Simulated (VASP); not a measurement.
Wanted: the native input for a VASP 6.6.1 run.

| Quantity | Value |
| --- | --- |
| Task | single point |
| Functional | PBE |
| Potentials or basis | VASP PAW PBE potentials, release 64 (C, Si, H) |
| Cutoff | 520 eV |
| k mesh | 9 × 9 × 1 |
| Occupations | gaussian, width 0.02 eV |
| Spin | no spin polarisation |
| Dipole correction | yes |
| Further INCAR settings | ALGO = Normal; EDIFF = 1e-06; NBANDS = 28; NELMDL = -8 |

The structure of Si2HC2 lies in POSCAR:

```
Si2HC2
1.0
    3.0800000000      0.0000000000      0.0000000000
   -1.5400000000      2.6673582437      0.0000000000
    0.0000000000      0.0000000000     25.7900000000
C Si H
4 4 2
Direct
    0.0000000000      0.0000000000      0.3334625824
    0.3333333333      0.6666666667      0.4312383597
    0.6666666667      0.3333333333      0.5297479602
    0.3333333333      0.6666666667      0.6278419792
    0.3333333333      0.6666666667      0.3578906553
    0.6666666667      0.3333333333      0.4560771836
    0.3333333333      0.6666666667      0.5543548359
    0.0000000000      0.0000000000      0.6520310441
    0.0000000000      0.0000000000      0.7102090443
    0.0000000000      0.0000000000      0.2908103916
```

These files were run (other wordings do the same):

INCAR

```
ALGO = Normal
DIPOL = 0.5 0.5 0.494
EDIFF = 1E-6
ENCUT = 520
GGA = PE
GGA_COMPAT = False
IDIPOL = 3
ISIF = 2
ISMEAR = 0
LASPH = True
LCHARG = False
LDIPOL = True
LREAL = False
LWAVE = False
NBANDS = 28
NELM = 120
NELMDL = -8
PREC = Accurate
SIGMA = 0.02
```

KPOINTS

```
k-points
0
Gamma
  9 9 1
```

Potentials or basis: VASP PAW PBE potentials, release 64 (C, Si, H).

Run with:

```bash
$ cat potpaw_PBE.64/C/POTCAR potpaw_PBE.64/Si/POTCAR potpaw_PBE.64/H/POTCAR > POTCAR
$ mpirun -np 1 vasp_std > vasp.out
```

Results of the run:

* Largest force: 0.681 eV/Å
* Band gap on the k mesh: 2.56 eV (least direct gap 3.37 eV)

It took 2.5 min on 1 thread of Intel(R) Xeon(R) Processor (Emerald Rapids), on a shared host, peak memory 0.33 GiB.
